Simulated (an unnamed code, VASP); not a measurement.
## Ba3HfO in VASP and in the unnamed code

```
Ba Hf O
1.0
     6.56199    0.00000    0.00000
     0.00000    6.56199    0.00000
     0.00000    0.00000    4.11764
Ba Hf O
3 1 1
Cartesian
  3.2810 0.0000 2.0588
  0.0000 3.2810 2.0588
  0.0000 0.0000 0.0000
  3.2810 3.2810 0.0000
  3.2810 3.2810 2.0588
```

Alike in both runs: functional PBE; k mesh 6 × 6 × 10; occupations gaussian, width 0.1 eV; no spin polarisation.

The unnamed code relaxed the structure, and its values are those at the end. VASP's run is a single point on that final structure, the one shown.

|  | VASP | unnamed code |
| --- | --- | --- |
| version | VASP 6.6.1 | unnamed code |
| potentials or method | VASP PAW PBE potentials, release 64 (Ba_sv, Hf_pv, O) | scalar-relativistic, plane waves, PAW |
| plane-wave cutoff (eV) | 520 | 420 |
| valence electrons in the cell | 46 | 62 |

The unnamed code gave:

```
gap on the k mesh at the Fermi level (eV) : none
pressure (GPa)                            : 0.0
```

Q: What did VASP give for the same quantities?

A: gap on the k mesh at the Fermi level (eV): none; pressure (GPa): 0.1.

A gap of «none» marks a metal or a gap that the smearing closes. With one functional, cell and mesh, what is left measures potentials, basis and numerics. VASP's potentials hold 46 valence electrons a cell and the unnamed code's 62, so a difference there can come from the potentials and not from the codes.

Spin-orbit coupling is off throughout.

Run times:

|  | VASP | unnamed code |
| --- | --- | --- |
| wall time | not given | 129 s |
| run on | 1 core | 1 thread |
| processor | Intel Xeon Platinum 8259CL (Skylake/Cascade Lake) | Arm Neoverse V1 |
| launch command | `mpirun -np 1 vasp_std > vasp.out` | `dft run input.yaml --threads 1 --pin off --max-ram 2560MiB --backend cpu --events-out ev --progress --plain --runs-dir out` |

Each time is that of a single run on a shared host, so it is rough. The unnamed code's time covers its whole relaxation, of 4 steps. The unnamed code was a development build.
